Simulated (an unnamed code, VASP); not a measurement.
SiNi in VASP and in the unnamed code

```
Si Ni
1.0
     4.46798    0.00000    0.11728
     0.00000    4.46798    0.00000
     0.11728    0.00000    4.46798
Si Ni
4 4
Cartesian
  3.8813 3.7820 3.8813
  2.9606 0.6860 1.6246
  1.5660 2.9200 0.7266
  0.7626 1.5480 2.9380
  0.6832 0.6657 0.6832
  1.6444 3.8023 2.9408
  2.9995 1.5683 3.8784
  3.8435 2.8997 1.6681
```

Change from the starting cell: strain +0.0525 x Voigt [0, 0, 0, 0, 1, 0], atoms carried along.

Alike in both runs: task single point; functional PBEsol; k mesh 10 × 10 × 10; occupations gaussian, width 0.15 eV; no spin polarisation.

|  | VASP | unnamed code |
| --- | --- | --- |
| version | VASP 6.6.1 | unnamed code |
| potentials or method | VASP PAW PBE potentials, release 64 (Si, Ni) | scalar-relativistic, plane waves, PAW |
| plane-wave cutoff (eV) | 520 | 420 |
| valence electrons in the cell | 56 | 88 |

|  | VASP | unnamed code | unnamed code less VASP |
| --- | --- | --- | --- |
| gap on the k mesh at the Fermi level (eV) | none | none | - |
| pressure (GPa) | 0.6 | 0.4 | -0.26 |
| traceless stress, the component that is largest in VASP (GPa) | -4.21 | -4.17 | +0.041 |
| rms of the force components (eV/Å) | 0.074 | 0.073 | -0.0013 |

VASP's potentials were made for PBE, not for PBEsol. Atom by atom the forces differ by 0.002 eV/Å (rms over components). A gap of «none» marks a metal or a gap that the smearing closes. VASP's potentials hold 56 valence electrons a cell and the unnamed code's 88, so a difference there can come from the potentials and not from the codes.

Time and hardware:

- unnamed code: 55 s of wall time on 2 threads of an Intel Xeon Platinum 8259CL (Skylake/Cascade Lake), started by `dft run input.yaml --threads 2 --pin off --max-ram 5120MiB --backend cpu --events-out ev --progress --plain --runs-dir out`.

Each run was timed once on a shared host, so it is rough. A time includes anything else that the run computed. The unnamed code was a development build. These times show the scale of the cost.
